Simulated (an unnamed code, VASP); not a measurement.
## InH2: VASP beside the unnamed code

```
In H
1.0
     3.46754    0.00000    0.00000
    -1.73377    3.00298    0.00000
     0.00000    0.00000    4.02930
In H
1 2
Direct
  0.00000 0.00000 0.00000
  0.33333 0.66667 0.21961
  0.66667 0.33333 0.78039
```

Change from the starting cell: species swapped into the SnSe2 type (P-3m1, No. 164).

Alike in both runs: functional PBE; k mesh 18 × 18 × 12; occupations gaussian, width 0.1 eV; no spin polarisation.

The unnamed code relaxed the structure, and its values are those at the end. VASP's run is a single point on that final structure, the one shown.

|  | VASP | unnamed code |
| --- | --- | --- |
| version | VASP 6.6.1 | unnamed code |
| potentials or method | VASP PAW PBE potentials, release 64 (In_d, H) | scalar-relativistic, plane waves, PAW |
| plane-wave cutoff (eV) | 520 | 420 |
| valence electrons in the cell | 15 | 15 |

The unnamed code gave:

* gap on the k mesh at the Fermi level (eV): none
* pressure (GPa): 0.0

Task: What did VASP give for the same quantities?

Result: gap on the k mesh at the Fermi level (eV): none; pressure (GPa): -0.1.

A gap of «none» marks a metal or a gap that the smearing closes. With one functional, cell and mesh, what is left measures potentials, basis and numerics.

Cost of the runs:

|  | VASP | unnamed code |
| --- | --- | --- |
| wall time | not given | 174 s |
| run on | 1 core | 1 thread |
| processor | Intel Xeon 8259CL | Arm Neoverse N1 |
| launch command | `mpirun -np 1 vasp_std > vasp.out` | `dft run input.yaml --threads 1 --pin off --max-ram 2560MiB --backend cpu --events-out ev --progress --plain --runs-dir out` |

Each time is that of a single run on a shared host, so it is rough. The unnamed code's time covers its whole relaxation, of 8 steps. The unnamed code was a development build. These times show the scale of the cost.
